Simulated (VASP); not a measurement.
A run of VASP 6.6.1 is set up as follows.

INCAR

```
PREC = Accurate
ENCUT = 520
EDIFF = 1E-6
ISMEAR = 0
SIGMA = 0.1
LREAL = False
LASPH = True
NELM = 60
ALGO = Normal
ISIF = 2
LWAVE = False
LCHARG = False
GGA = PE
NBANDS = 12
```

Contents of KPOINTS:

```
Automatic mesh
0
Gamma
  20 20 20
```

Contents of POSCAR:

```
Cr
1.0
   -1.4095310408      1.4095310408      1.4095310408
    1.4095310408     -1.4095310408      1.4095310408
    1.4095310408      1.4095310408     -1.4095310408
Cr
1
Direct
    0.0000000000      0.0000000000      0.0000000000
```

Potentials or basis: VASP PAW PBE potentials, release 64 (Cr_pv).

Run with:

```bash
$ cat potpaw_PBE.64/Cr_pv/POTCAR > POTCAR
$ mpirun -np 1 vasp_std > vasp.out
```

(1) What does it give for the pressure?

(2) What does it give for the band gap on the k mesh?

## Answers

(1) 7.8 GPa.

(2) zero (band 6 reaches 13.97 eV, above the bottom of band 7 at 10.47 eV).

Caveat: the run has no spin polarisation.

Time and hardware: the PBE single point behind this took 16 s of wall time on one MPI rank of Intel Xeon 6975P-C. The host was shared, so the time is rough.
